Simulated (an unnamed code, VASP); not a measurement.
## Two plane-wave programs on CuO

INCAR

```
SYSTEM = CuO
  ALGO = Normal
  EDIFF = 1E-7
  EDIFFG = -0.01
  ENCUT = 600
  GGA = CA
  IBRION = 2
  ISIF = 3
  ISMEAR = -1
  LASPH = .True.
  LCHARG = .False.
  LREAL = .False.
  LWAVE = .False.
  NELM = 80
  NSW = 60
  PREC = Accurate
  SIGMA = 0.05
```

File KPOINTS:

```
k-points
0
Gamma
  9 9 5
  0 0 0
```

The input POSCAR:

```
CuO
1.0
    3.2880244300      0.0000000000      0.0000000000
   -1.6440122100      2.8475126800      0.0000000000
    0.0000000000      0.0000000000      5.3850248600
Cu O
2 2
Direct
    0.6666666667      0.3333333333      0.0000000000
    0.3333333333      0.6666666667      0.5000000000
    0.6666666667      0.3333333333      0.6252000000
    0.3333333333      0.6666666667      0.1252000000
```

Contents of input.yaml:

```yaml
crystal:
  lattice:
    - [3.28802443, 0.0, 0.0]
    - [-1.64401221, 2.84751268, 0.0]
    - [0.0, 0.0, 5.38502486]
  atoms:
    - { symbol: Cu, position: [0.6666666667, 0.3333333333, 0.0] }
    - { symbol: Cu, position: [0.3333333333, 0.6666666667, 0.5] }
    - { symbol: O, position: [0.6666666667, 0.3333333333, 0.6252] }
    - { symbol: O, position: [0.3333333333, 0.6666666667, 0.1252] }
hamiltonian:
  xc: lda
  pseudopotentials: { kind: paw }
kpoints:
  mp_grid: { grid: [9, 9, 5] }
scf:
  occupations: { method: fermi_dirac, width: 0.05 }
output:
  forces: true
  stress: true
  eigenvalues: true
relax:
  f_tol: 0.01
  max_steps: 40
  cell: { stress_tol: 0.05 }
```

Alike in both runs: task relaxation of cell and atoms; functional LDA; k mesh 9 × 9 × 5; occupations fermi-dirac, width 0.05 eV; no spin polarisation.

|  | VASP | unnamed code |
| --- | --- | --- |
| version | VASP 6.6.1 | unnamed code |
| potentials or method | VASP PAW LDA potentials, release 64 (Cu, O) | unnamed-code PAW |
| plane-wave cutoff (eV) | 600 | 420 |
| valence electrons in the cell | 34 | 50 |

|  | VASP | unnamed code | unnamed code less VASP |
| --- | --- | --- | --- |
| gap on the k mesh at the Fermi level, each at its own relaxed structure (eV) | none | none | - |
| relaxed volume (Å³/atom) | 10.57 | 10.53 | -0.046 |
| relaxed cell length with the largest relative difference (Å) | 3.037 | 3.032 | -0.0052 |

LDA's correlation is that of Perdew and Zunger in VASP and of Perdew and Wang (1992) in the unnamed code. A gap of «none» marks a metal or a gap that the smearing closes. VASP's potentials hold 34 valence electrons a cell and the unnamed code's 50, so a difference there can come from the potentials and not from the codes.

Noted on VASP's run: the volume moved by over 15 %. Noted on the unnamed code's run: the volume moved by over 15 %; the plane-wave basis is chosen anew once the cell has moved, so the energies of steps on either side of that aren't comparable.

Time and hardware:

- unnamed code: 23 s of wall time on 2 threads of an Arm Neoverse V2, started by `dft run input.yaml --threads 2 --pin off --max-ram 5632MiB --backend cpu --events-out ev --progress --plain --runs-dir out`.

Each time is that of a single run on a host shared with other jobs, which can slow it. The unnamed code's time covers its whole relaxation, of 11 steps. The unnamed code was a development build. These times show the scale of the cost.
